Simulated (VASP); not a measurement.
# Fe (Fd-3m) in VASP: further runs

Fe is run at these levels: PBE; tasks: single point.

Everything below comes from runs of VASP 6.6.1. Logs are shortened: lines on timing, memory, paths and dates and some standing lists are left out, and cuts for length are marked.

### 1 The cell of the first run

The structure is cubic, space group Fd-3m (No. 227). Conventional cell: a = 4.873 Å, b = 4.873 Å, c = 4.873 Å, α = 90.00°, β = 90.00°, γ = 90.00°. Fe (site symmetry -43m) has 4 Fe at 2.11 Å within 2.8 Å.

This isn't the form of Fe at room conditions, which is bcc.

### 2 Single point, PBE

INCAR reads:

```
  PREC = Accurate
  ENCUT = 690
  EDIFF = 1E-6
  ISMEAR = 0
  SIGMA = 0.1
  LREAL = F
  LASPH = T
  NELM = 120
  ALGO = Normal
  ISIF = 2
  LWAVE = F
  LCHARG = T
  GGA = PE
  LELF = T
  LVHAR = T
  NBANDS = 23
  GGA_COMPAT = F
```

KPOINTS reads:

```
Automatic mesh
0
Gamma
  6 6 6
```

POSCAR reads:

```
Fe
1.0
    0.0000000000      2.4365235877      2.4365235877
    2.4365235877      0.0000000000      2.4365235877
    2.4365235877      2.4365235877      0.0000000000
Fe
2
Direct
    0.5000000000      0.5000000000      0.5000000000
    0.7500000000      0.7500000000      0.7500000000
```

Potentials or basis: VASP PAW PBE potentials, release 64 (Fe_sv).

Started as:

```console
$ cat potpaw_PBE.64/Fe_sv/POTCAR > POTCAR
$ mpirun -np 1 vasp_std > vasp.out
```

OUTCAR:

```text
PREC = Accurate
   ENCUT = 690
   EDIFF = 1E-6
   ISMEAR = 0
   LREAL = F
   LASPH = T
   NELM = 120
   ISIF = 2
   GGA = PE

 ion  position               nearest neighbor table
   1  0.500  0.500  0.500-   2 2.11   2 2.11   2 2.11   2 2.11
   2  0.750  0.750  0.750-   1 2.11   1 2.11   1 2.11   1 2.11

  LATTYP: Found a face centered cubic cell.
 ALAT       =     4.8730471754

  Lattice vectors:

 A1 = (   0.0000000000,   2.4365235877,   2.4365235877)
 A2 = (   2.4365235877,   0.0000000000,   2.4365235877)
 A3 = (   2.4365235877,   2.4365235877,   0.0000000000)

Analysis of symmetry for initial positions (statically):
=====================================================================
 Subroutine PRICEL returns:
 Original cell was already a primitive cell.

 Routine SETGRP: Setting up the symmetry group for a
 face centered cubic supercell.

 Subroutine GETGRP returns: Found 48 space group operations
 (whereof 24 operations were pure point group operations)
 out of a pool of 48 trial point group operations.

The static configuration has the point symmetry T_d .
 The point group associated with its full space group is O_h .

Analysis of symmetry for dynamics (positions and initial velocities):
=====================================================================
 Subroutine PRICEL returns:
 Original cell was already a primitive cell.

 Routine SETGRP: Setting up the symmetry group for a
 face centered cubic supercell.

 Subroutine GETGRP returns: Found 48 space group operations
 (whereof 24 operations were pure point group operations)
 out of a pool of 48 trial point group operations.

The dynamic configuration has the point symmetry T_d .
 The point group associated with its full space group is O_h .

 Subroutine INISYM returns: Found 48 space group operations
 (whereof 24 operations are pure point group operations),
 and found     1 'primitive' translations

----------------------------------------------------------------------------------------

                                     Primitive cell

  volume of cell :      28.9296

  direct lattice vectors                    reciprocal lattice vectors
     0.000000000  2.436523588  2.436523588    -0.205210408  0.205210408  0.205210408
     2.436523588  0.000000000  2.436523588     0.205210408 -0.205210408  0.205210408
     2.436523588  2.436523588  0.000000000     0.205210408  0.205210408 -0.205210408

  length of vectors
     3.445764703  3.445764703  3.445764703     0.355434853  0.355434853  0.355434853

  position of ions in fractional coordinates (direct lattice)
     0.500000000  0.500000000  0.500000000
     0.750000000  0.750000000  0.750000000

  ion indices of the primitive-cell ions
   primitive index   ion index
                 1           1
                 2           2

----------------------------------------------------------------------------------------

 KPOINTS: Automatic mesh

Automatic generation of k-mesh.
 Grid dimensions read from file:
 generate k-points for:    6    6    6

 Generating k-lattice:

  Cartesian coordinates                     Fractional coordinates (reciprocal lattice)
    -0.034201735  0.034201735  0.034201735     0.166666667  0.000000000  0.000000000
     0.034201735 -0.034201735  0.034201735     0.000000000  0.166666667  0.000000000
     0.034201735  0.034201735 -0.034201735     0.000000000  0.000000000  0.166666667

  Length of vectors
     0.059239142  0.059239142  0.059239142

  Shift w.r.t. Gamma in fractional coordinates (k-lattice)
     0.000000000  0.000000000  0.000000000

 Subroutine IBZKPT returns following result:
 ===========================================

 Found     16 irreducible k-points:

 Following reciprocal coordinates:
            Coordinates               Weight
  0.000000  0.000000  0.000000      1.000000
  0.166667  0.000000  0.000000      8.000000
  0.333333  0.000000  0.000000      8.000000
  0.500000  0.000000  0.000000      4.000000
  0.166667  0.166667  0.000000      6.000000
  0.333333  0.166667  0.000000     24.000000
[... 8 lines left out ...]
 -0.333333  0.333333  0.166667     24.000000
 -0.333333  0.500000  0.166667     12.000000
   k-points           NKPTS =     16   k-points in BZ     NKDIM =     16   number of bands    NBANDS=     23
   number of dos      NEDOS =    301   number of ions     NIONS =      2
   total plane-waves  NPLWV =  27000
   dimension x,y,z NGX =    30 NGY =   30 NGZ =   30
   dimension x,y,z NGXF=    60 NGYF=   60 NGZF=   60
   ions per type =               2
   NGX,Y,Z   is equivalent  to a cutoff of  14.47, 14.47, 14.47 a.u.
   NGXF,Y,Z  is equivalent  to a cutoff of  28.95, 28.95, 28.95 a.u.
 SYSTEM =  unknown system
   PREC   = accura    normal or accurate (medium, high low for compatibility)
   ISTART =      0    job   : 0-new  1-cont  2-samecut
   ICHARG =      2    charge: 1-file 2-atom 10-const
   ISPIN  =      1    spin polarized calculation?
   LNONCOLLINEAR =      F non collinear calculations
   LSORBIT =      F    spin-orbit coupling
   LASPH  =      T    aspherical Exc in radial PAW
   ENCUT  =  690.0 eV  50.71 Ry    7.12 a.u.   7.38  7.38  7.38*2*pi/ulx,y,z
   NELM   =    120;   NELMIN=  2; NELMDL= -5     # of ELM steps
   EDIFF  = 0.1E-05   stopping-criterion for ELM
   LREAL  =      F    real-space projection
   EDIFFG = 0.1E-04   stopping-criterion for IOM
   NSW    =      0    number of steps for IOM
   IBRION =     -1    ionic relax: 0-MD 1-quasi-New 2-CG
   NFREE  =      0    steps in history (QN), initial steepest desc. (CG)
   ISIF   =      2    stress and relaxation
   ISYM   =      2    0-nonsym 1-usesym 2-fastsym
   POTIM  = 0.5000    time-step for ionic-motion
   TEBEG  =    0.0;   TEEND  =   0.0 temperature during run
   PSTRESS=    0.0 pullay stress
   NELECT =      32.0000    total number of electrons
   NUPDOWN=      -1.0000    fix difference up-down
   EMIN   =  10.00;   EMAX   =-10.00  energy-range for DOS
   EFERMI =   0.00;   METHOD = LEGACY
   ISMEAR =     0;   SIGMA  =   0.10  broadening in eV -4-tet -1-fermi 0-gaus
   EFERMI_NEDOS =   21; number of points for ismear=-14 and -15
   IALGO  =     38    algorithm
   IMIX   =      4    mixing-type and parameters
     AMIX     =   0.40;   BMIX     =  1.00
     AMIX_MAG =   1.60;   BMIX_MAG =  1.00
  volume/ion in A,a.u.               =      14.46        97.61
  Fermi-wavevector in a.u.,A,eV,Ry     =   1.693080  3.199458 39.001381  2.866521
  Thomas-Fermi vector in A             =   2.774551
   LORBIT       =      0    0 simple, 1 ext, 2 COOP (PROOUT), +10 PAW based schemes
   GGA     = PE    functional components
   LHFCALC =     F    Hartree Fock is set to
   AEXX    =    0.0000 exact exchange contribution
   IVDW    =     0    specifies the selected vdW correction
   LEPSILON=     F    determine dielectric tensor
   LRPA    =     F    only Hartree local field effects (RPA)
 non-spin polarized calculation
 Gauss-broadening in eV      SIGMA  =   0.10
  energy-cutoff  :      690.00
  volume of cell :       28.93
 maximum number of plane-waves:      1243
 NGX is ok and might be reduce to    30
   NGX = 15   NGY = 15   NGZ = 15

 number of electron      31.9999985 magnetization

 Free energy of the ion-electron system (eV)
  ---------------------------------------------------
  ext. energy  EPLUGINS =         0.00000000
  ---------------------------------------------------
  free energy    TOTEN  =       -14.14731960 eV

  energy without entropy =      -14.13319664  energy(sigma->0) =      -14.14025812

 E-fermi :   8.5426     XC(G=0): -11.9746

 val. band max:        8.4287484715   @ k =   0.3333   0.1667   0.0000
 cond. band min:       8.5682679337   @ k =   0.5000   0.1667   0.0000
 fundamental gap:      0.1395194621
 Fermi energy:         8.5426285335

 k-point     1 :       0.0000    0.0000    0.0000
  band No.  band energies     occupation
      1     -78.5724      2.00000
      2     -78.1769      2.00000
      3     -44.7698      2.00000
      4     -44.7698      2.00000
      5     -44.7698      2.00000
      6     -44.1756      2.00000
[... 15 lines left out ...]
     22      22.7791      0.00000
     23      23.0089      0.00000

 k-point     2 :       0.1667    0.0000    0.0000
  band No.  band energies     occupation
      1     -78.5530      2.00000
      2     -78.1965      2.00000
      3     -44.7875      2.00000
      4     -44.7875      2.00000
      5     -44.7669      2.00000
      6     -44.1803      2.00000
[... 15 lines left out ...]
     22      20.9977      0.00000
     23      22.6723      0.00000

 k-point     3 :       0.3333    0.0000    0.0000
  band No.  band energies     occupation
      1     -78.5059      2.00000
      2     -78.2444      2.00000
      3     -44.8206      2.00000
      4     -44.8206      2.00000
      5     -44.7629      2.00000
      6     -44.1899      2.00000
[... 15 lines left out ...]
     22      19.7113      0.00000
     23      21.5472      0.00000

 k-point     4 :       0.5000    0.0000    0.0000
  band No.  band energies     occupation
      1     -78.4742      2.00000
      2     -78.2765      2.00000
      3     -44.8363      2.00000
      4     -44.8362      2.00000
      5     -44.7615      2.00000
      6     -44.1945      2.00000
[... 15 lines left out ...]
     22      19.2196      0.00000
     23      21.1692      0.00000

 k-point     5 :       0.1667    0.1667    0.0000
  band No.  band energies     occupation
      1     -78.5461      2.00000
      2     -78.2036      2.00000
      3     -44.8080      2.00000
      4     -44.8080      2.00000
      5     -44.7307      2.00000
      6     -44.2169      2.00000
[... 15 lines left out ...]
     22      20.8797      0.00000
     23      21.4009      0.00000

 k-point     6 :       0.3333    0.1667    0.0000
  band No.  band energies     occupation
      1     -78.5059      2.00000
      2     -78.2444      2.00000
      3     -44.8471      2.00000
      4     -44.8411      2.00000
      5     -44.6971      2.00000
      6     -44.2534      2.00000
[... 15 lines left out ...]
     22      18.6221      0.00000
     23      20.4940      0.00000

 k-point     7 :       0.5000    0.1667    0.0000
  band No.  band energies     occupation
      1     -78.4610      2.00000
      2     -78.2898      2.00000
      3     -44.8816      2.00000
      4     -44.8543      2.00000
      5     -44.6776      2.00000
      6     -44.2738      2.00000
[... 15 lines left out ...]
     22      17.3269      0.00000
     23      20.3793      0.00000

 k-point     8 :      -0.3333    0.1667    0.0000
  band No.  band energies     occupation
      1     -78.4742      2.00000
      2     -78.2765      2.00000
      3     -44.8816      2.00000
      4     -44.8363      2.00000
      5     -44.6927      2.00000
      6     -44.2578      2.00000
[... 15 lines left out ...]
     22      18.8057      0.00000
     23      20.8645      0.00000

 k-point     9 :      -0.1667    0.1667    0.0000
  band No.  band energies     occupation
      1     -78.5233      2.00000
      2     -78.2267      2.00000
      3     -44.8409      2.00000
      4     -44.8028      2.00000
      5     -44.7337      2.00000
      6     -44.2153      2.00000
[... 15 lines left out ...]
     22      21.3198      0.00000
     23      21.9825      0.00000

 k-point    10 :       0.3333    0.3333    0.0000
  band No.  band energies     occupation
      1     -78.4742      2.00000
      2     -78.2765      2.00000
      3     -44.8746      2.00000
      4     -44.8746      2.00000
      5     -44.6252      2.00000
      6     -44.3296      2.00000
[... 15 lines left out ...]
     22      15.5270      0.00000
     23      19.8800      0.00000

 k-point    11 :       0.5000    0.3333    0.0000
  band No.  band energies     occupation
      1     -78.4249      2.00000
      2     -78.3261      2.00000
      3     -44.9043      2.00000
      4     -44.8881      2.00000
      5     -44.5649      2.00000
      6     -44.3894      2.00000
[... 15 lines left out ...]
     22      14.9686      0.00000
     23      20.0182      0.00000

 k-point    12 :      -0.3333    0.3333    0.0000
  band No.  band energies     occupation
      1     -78.4249      2.00000
      2     -78.3261      2.00000
      3     -44.9163      2.00000
      4     -44.8702      2.00000
      5     -44.5921      2.00000
      6     -44.3591      2.00000
[... 15 lines left out ...]
     22      16.3423      0.00000
     23      20.2728      0.00000

 k-point    13 :       0.5000    0.5000    0.0000
  band No.  band energies     occupation
      1     -78.3756      2.00000
      2     -78.3756      2.00000
      3     -44.9038      2.00000
      4     -44.9038      2.00000
      5     -44.4786      2.00000
      6     -44.4786      2.00000
[... 15 lines left out ...]
     22      13.8953      0.00000
     23      19.8990      0.00000

 k-point    14 :       0.5000    0.3333    0.1667
  band No.  band energies     occupation
      1     -78.4610      2.00000
      2     -78.2898      2.00000
      3     -44.8931      2.00000
      4     -44.8629      2.00000
      5     -44.6321      2.00000
      6     -44.3191      2.00000
[... 15 lines left out ...]
     22      16.1489      0.00000
     23      22.0503      0.00000

 k-point    15 :      -0.3333    0.3333    0.1667
  band No.  band energies     occupation
      1     -78.4249      2.00000
      2     -78.3261      2.00000
      3     -44.9101      2.00000
      4     -44.8782      2.00000
      5     -44.5873      2.00000
      6     -44.3633      2.00000
[... 15 lines left out ...]
     22      14.6402      0.00000
     23      22.1554      0.00000

 k-point    16 :      -0.3333    0.5000    0.1667
  band No.  band energies     occupation
      1     -78.3756      2.00000
      2     -78.3756      2.00000
      3     -44.9054      2.00000
      4     -44.9054      2.00000
      5     -44.4762      2.00000
      6     -44.4762      2.00000
[... 15 lines left out ...]
     22      12.7102      0.00000
     23      22.4252      0.00000

------------------------ aborting loop because EDIFF is reached ----------------------------------------

  FORCE on cell =-STRESS in cart. coord.  units (eV):
  Direction    XX          YY          ZZ          XY          YZ          ZX
  --------------------------------------------------------------------------------------
  -------------------------------------------------------------------------------------
  Total       -0.2154544     -0.2154544     -0.2154544      0.0000000     -0.0000000      0.0000000
  in kB      -11.9322990    -11.9322990    -11.9322990      0.0000000     -0.0000000      0.0000000
  external PRESSURE =     -11.9322990 kB  Pullay stress =       0.0000000 kB

 VOLUME and BASIS-vectors are now :
 -----------------------------------------------------------------------------
  energy-cutoff  :      690.00
  volume of cell :       28.93
      direct lattice vectors                 reciprocal lattice vectors
     0.000000000  2.436523588  2.436523588    -0.205210408  0.205210408  0.205210408
     2.436523588  0.000000000  2.436523588     0.205210408 -0.205210408  0.205210408
     2.436523588  2.436523588  0.000000000     0.205210408  0.205210408 -0.205210408

 POSITION                                       TOTAL-FORCE (eV/Angst)
 -----------------------------------------------------------------------------------
      2.43652      2.43652      2.43652        -0.000000     -0.000000     -0.000000
      3.65479      3.65479      3.65479         0.000000      0.000000      0.000000
 -----------------------------------------------------------------------------------
    total drift:                                0.000000     -0.000000      0.000000

  FREE ENERGIE OF THE ION-ELECTRON SYSTEM (eV)
  ---------------------------------------------------
  free  energy   TOTEN  =       -14.1473195973 eV

  energy  without entropy=      -14.1331966401  energy(sigma->0) =      -14.14025812
```

Run time: 8.3 s. Hardware: 1 thread of Intel Xeon 6975P-C (Granite Rapids), shared host; peak memory 0.16 GiB.

What came out:

| Quantity | Value |
| --- | --- |
| Free energy | -14.1473 eV |
| Pressure | -1.2 GPa |
| Band gap on the k mesh | zero (bands 16 and 17 overlap by 0.68 eV) |

Levels at points of the mesh, in eV from the Fermi level:
| k point | band 12 | band 13 | band 14 | band 15 | band 16 | band 17 | band 18 | band 19 | band 20 | band 21 |
| --- | --- | --- | --- | --- | --- | --- | --- | --- | --- | --- |
| (0.00, 0.00, 0.00) | -2.45 | -2.45 | -2.45 | -0.39 | -0.39 | -0.39 | 1.25 | 1.25 | 14.23 | 14.24 |
| (0.50, 0.00, 0.00) | -2.61 | -2.47 | -2.47 | -1.13 | 0.17 | 0.17 | 0.99 | 0.99 | 2.48 | 10.68 |
| (0.50, 0.50, 0.00) | -2.39 | -1.41 | -1.41 | -0.73 | -0.73 | 1.20 | 1.20 | 2.72 | 2.72 | 5.35 |

Caveat: the k points lie up to 0.37 Å⁻¹ apart, too coarse for converged energies and pressures of a metal; the run has no spin polarisation.

### 3 Single point, PBE, collinear spin, ferromagnetic start

This run uses another cell than the first one, of 13.41 Å³/atom.

INCAR reads:

```
SYSTEM = Fe
  ALGO = Normal
  EDIFF = 1E-6
  ENCUT = 690
  GGA = PE
  GGA_COMPAT = .FALSE.
  ISIF = 2
  ISMEAR = 0
  ISPIN = 2
  LASPH = .TRUE.
  LCHARG = .TRUE.
  LELF = .TRUE.
  LMAXMIX = 4
  LORBIT = 11
  LREAL = .FALSE.
  LVHAR = .TRUE.
  LWAVE = .FALSE.
  MAGMOM = 4 4
  NBANDS = 27
  NELM = 200
  PREC = Accurate
  SIGMA = 0.1
```

KPOINTS reads:

```
k-points
0
G
  6 6 6
  0 0 0
```

POSCAR reads:

```
Fe
1.0
    0.0000000000      2.3755431895      2.3755431895
    2.3755431895      0.0000000000      2.3755431895
    2.3755431895      2.3755431895      0.0000000000
Fe
2
Direct
    0.5000000000      0.5000000000      0.5000000000
    0.7500000000      0.7500000000      0.7500000000
```

Potentials or basis: VASP PAW PBE potentials, release 64 (Fe_sv).

Started as:

```console
$ cat potpaw_PBE.64/Fe_sv/POTCAR > POTCAR
$ mpirun -np 1 vasp_std > vasp.out
```

Run time: 23 s. Hardware: 1 thread of Intel Xeon 6975P-C (Granite Rapids), shared host; peak memory 0.19 GiB.

The run converged. Its results:

| Property | Result |
| --- | --- |
| Free energy | -14.0648 eV |
| Pressure | 12.9 GPa |
| Band gap on the k mesh | zero (filled and empty bands overlap) |
| Net moment | 0.00 μB per cell |
| Valence electrons inside the program's atomic spheres | Fe 13.98 |

Levels at points of the mesh, in eV from the Fermi level:
Spin up:
| k point | band 12 | band 13 | band 14 | band 15 | band 16 | band 17 | band 18 | band 19 | band 20 | band 21 |
| --- | --- | --- | --- | --- | --- | --- | --- | --- | --- | --- |
| (0.00, 0.00, 0.00) | -2.67 | -2.67 | -2.67 | -0.44 | -0.44 | -0.44 | 1.40 | 1.40 | 14.99 | 14.99 |
| (0.50, 0.00, 0.00) | -2.91 | -2.71 | -2.71 | -1.18 | 0.20 | 0.20 | 1.11 | 1.11 | 2.74 | 11.41 |
| (0.50, 0.50, 0.00) | -2.62 | -1.41 | -1.41 | -0.83 | -0.83 | 1.33 | 1.33 | 2.95 | 2.95 | 5.63 |
Spin down:
```tsv
k point	band 14	band 15	band 16	band 17	band 18	band 19
(0.00, 0.00, 0.00)	-2.67	-0.43	-0.43	-0.43	1.40	1.40
(0.50, 0.00, 0.00)	-2.71	-1.18	0.20	0.20	1.11	1.11
(0.50, 0.50, 0.00)	-1.41	-0.83	-0.83	1.33	1.33	2.95
```

Caveat: the k points lie up to 0.38 Å⁻¹ apart, too coarse for converged energies and pressures of a metal; the moments typed at the start vanished in this run.

The gap in the log of VASP goes by the Fermi energy; the results here count the filled bands.